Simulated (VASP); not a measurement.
AlCo: single point with r2SCAN+rVV10

AlCo:

```
Co Al
1.0
     2.81642    0.00000    0.00000
     0.00000    2.81642    0.00000
     0.00000    0.00000    2.81642
Co Al
1 1
Cartesian
  0.0000 0.0000 0.0000
  1.4082 1.4082 1.4082
```

| Item | Value |
| --- | --- |
| Program | VASP 6.6.1 |
| Task | single point |
| Functional | r2SCAN |
| Dispersion | rVV10 |
| Potentials or basis | VASP PAW PBE potentials, release 64 (Co, Al) |
| Cutoff | 660 eV |
| k mesh | 14 × 14 × 14 |
| Occupations | gaussian, width 0.1 eV |
| Spin | no spin polarisation |
| Dipole correction | no |
| Further INCAR settings | ALGO = Normal; EDIFF = 1e-06; NBANDS = 13 |

- Pressure: 0.1 GPa
- Band gap on the k mesh: zero (bands 6 and 7 overlap by 2.53 eV)

Levels at points of the mesh, in eV from the Fermi level:
```csv
k point,band 3,band 4,band 5,band 6,band 7,band 8,band 9,band 10
"(0.00, 0.00, 0.00)",-3.25,-1.14,-1.14,-1.14,6.48,6.48,6.48,9.12
"(0.50, 0.00, 0.00)",-2.57,-2.07,-2.07,-1.03,0.24,8.74,11.28,11.28
"(0.50, 0.50, 0.00)",-3.06,-3.06,-1.87,-1.87,-0.21,2.62,3.77,14.14
"(0.50, 0.50, 0.50)",-4.47,-0.17,-0.17,2.32,2.32,2.32,5.18,5.59
```

Wall time 2.1 min on 1 thread of Intel Xeon 8481C, on a shared host, peak memory 0.26 GiB.

Caveat: the PAW data sets were made with another functional, which shifts forces and pressure a little; the run has no spin polarisation. Spin polarisation is off, so any magnetic state and its effect on volume and gap are missing.
